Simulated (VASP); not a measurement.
Here is a VASP 6.6.1 calculation.

File INCAR:

```
SYSTEM = H7C2Cl
PREC = Accurate
ENCUT = 520
EDIFF = 1E-6
ISMEAR = -1
SIGMA = 0.05
LREAL = .False.
LASPH = .True.
NELM = 120
ALGO = Normal
ISIF = 2
LWAVE = .False.
LCHARG = .True.
GGA = PE
IVDW = 12
LELF = .True.
LVHAR = .True.
NBANDS = 54
GGA_COMPAT = .False.
```

File KPOINTS:

```
regular mesh
0
Gamma
  1 1 1
  0 0 0
```

POSCAR

```
H7C2Cl
1.0
    8.4553600000      0.0000000000      0.0000000000
    0.0000000000      8.4553600000      0.0000000000
    0.0000000000      0.0000000000      8.4553600000
C Cl H
6 3 21
Direct
    0.8494611702      0.0738229951      0.3338355789
    0.5397404723      0.0612274344      0.6026000076
    0.5514845021      0.6560453961      0.0887129584
    0.9497171025      0.4360665897      0.3936792756
    0.2176134428      1.0080942739      0.8337315029
    0.9422307270      0.3703331378      0.9411899671
    0.9784917496     -0.0032287212      0.1803707944
    0.6394641979      0.0712565757      0.7922548537
    0.4308982704      0.6909345078      0.2559678121
    0.7792926617     -0.0259007304      0.3904032472
    0.9136571358      0.1319991106      0.4353451538
    0.7641661621      0.1514187450      0.2852746660
    0.5702536616      0.1649249707      0.5333303372
    0.5840082504     -0.0418078000      0.5444830262
    0.4154997540      0.0461009348      0.6042557620
    0.4783474624      0.6150063392     -0.0054048556
    0.6462882716      0.7421682814      0.0674838209
    0.6258278772      0.5528564130      0.1314432502
    0.9749082239      0.5551744692      0.3483825644
    0.8405910570      0.4324121031      0.4639660523
    1.0518653257      0.3877422132      0.4554152632
    0.9584334671      0.3277565946      0.2958005336
    0.1985013057      1.0224993377      0.7069125383
    0.2740155357      0.8976436249      0.8634404685
    0.0912793778      1.0244862430      0.8654037202
    0.2897925103      1.1116617152      0.8743566211
    0.8160031034      0.3388264959      0.9331950384
    0.9979232108      0.3135171063      1.0465787382
    0.9574754948      0.5010549521      0.9306404458
    0.9948955455      0.3132450895      0.8400825039
```

Potentials or basis: VASP PAW PBE potentials, release 64 (C, Cl, H).

Command:

```sh
$ cat potpaw_PBE.64/C/POTCAR potpaw_PBE.64/Cl/POTCAR potpaw_PBE.64/H/POTCAR > POTCAR
$ mpirun -np 1 vasp_gam > vasp.out
```

Question: Predict the dispersion energy per atom.

Answer: -0.027 eV.

Question: What does it give for the pressure?

Answer: -0.5 GPa.

Forces on the atoms (eV/Å):
```
C    0.273 -1.881  1.813
C    1.295  0.243  0.124
C    2.081 -1.831  1.656
C    0.722 -2.511 -2.002
C   -0.799  1.764 -0.401
C   -0.138  0.019  0.285
Cl  -0.501  0.370  0.814
Cl  -0.593  0.025 -0.538
Cl  -0.295  0.651  0.248
H    0.813  0.509 -0.746
H   -0.126 -0.465 -1.067
H   -0.592  0.917 -0.749
H    0.121  0.331  0.003
H    0.524 -0.740 -0.419
H   -1.248  0.129  0.784
H   -0.338  0.186 -0.963
H   -0.784  0.628 -0.270
H   -0.608  0.404 -0.655
H   -0.022 -0.322 -0.200
H    0.166 -0.176 -0.132
H    0.214  0.591  1.018
H   -0.921  2.919  1.344
H    0.646 -0.269 -0.537
H   -0.093 -0.446  0.176
H    0.546 -0.421  0.889
H   -0.494 -0.682 -0.068
H    0.092  0.164  0.298
H   -0.384  0.686 -0.411
H    0.038 -0.683  0.338
H    0.403 -0.110 -0.632
```

Caveat: the k points lie up to 0.74 Å⁻¹ apart.

Timing: the PBE+D3(BJ) single point behind this (30 atoms in its input) took 64 s (wall time) on one MPI rank of Intel Xeon 8481C. The host was shared with other jobs, which can slow a run.
